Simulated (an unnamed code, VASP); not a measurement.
# Zr2PbO: VASP beside the unnamed code

```xyz
4
Lattice="2.2973 1.3264 6.4139 -2.2973 1.3264 6.4139 0.0000 -2.6527 6.4139" Properties=species:S:1:pos:R:3 pbc="T T T"
Zr    0.0000    0.0000    7.6761
Zr    0.0000    0.0000   11.5654
Pb    0.0000    0.0000    0.0000
O     0.0000    0.0000    9.6208
```

Alike in both runs: task single point; functional PBE; k mesh 6 × 6 × 6; occupations gaussian, width 0.1 eV; collinear spin.

|  | VASP | unnamed code |
| --- | --- | --- |
| version | VASP 6.6.1 | unnamed code |
| potentials or method | VASP PAW PBE potentials, release 64 (Zr_sv, Pb_d, O) | scalar-relativistic, plane waves, PAW |
| plane-wave cutoff (eV) | 600 | 420 |
| valence electrons in the cell | 44 | 44 |

VASP gave:

| Property | Result |
| --- | --- |
| gap on the k mesh at the Fermi level (eV) | none |
| pressure (GPa) | 0.1 |
| traceless stress, the component that is largest in VASP (GPa) | 0.34 |
| rms of the force components (eV/Å) | 0.021 |
| net moment per atom (μB) | 0.00 |

**Question.** Estimate the unnamed code's values.

**Answer.** gap on the k mesh at the Fermi level (eV): none; pressure (GPa): 0.0; traceless stress, the component that is largest in VASP (GPa): 0.12; rms of the force components (eV/Å): 0.004; net moment per atom (μB): 0.00.

Atom by atom the forces differ by 0.025 eV/Å (rms over components). A gap of «none» marks a metal or a gap that the smearing closes. The unnamed code's warnings: seeded moment not kept.

Spin-orbit coupling is off throughout.

Time and hardware:

|  | VASP | unnamed code |
| --- | --- | --- |
| wall time | not given | 58 s |
| run on | 1 core | 1 thread |
| processor | virtual AMD Turin | AMD EPYC (Zen 3) |
| launch command | `mpirun -np 1 vasp_std > vasp.out` | `dft run input.yaml --threads 1 --pin off --max-ram 2560MiB --backend cpu --events-out ev --progress --plain --runs-dir out` |

Each run was timed once on a shared host, so it is rough. A time includes anything else that the run computed. The unnamed code was a development build. These times show the scale of the cost.
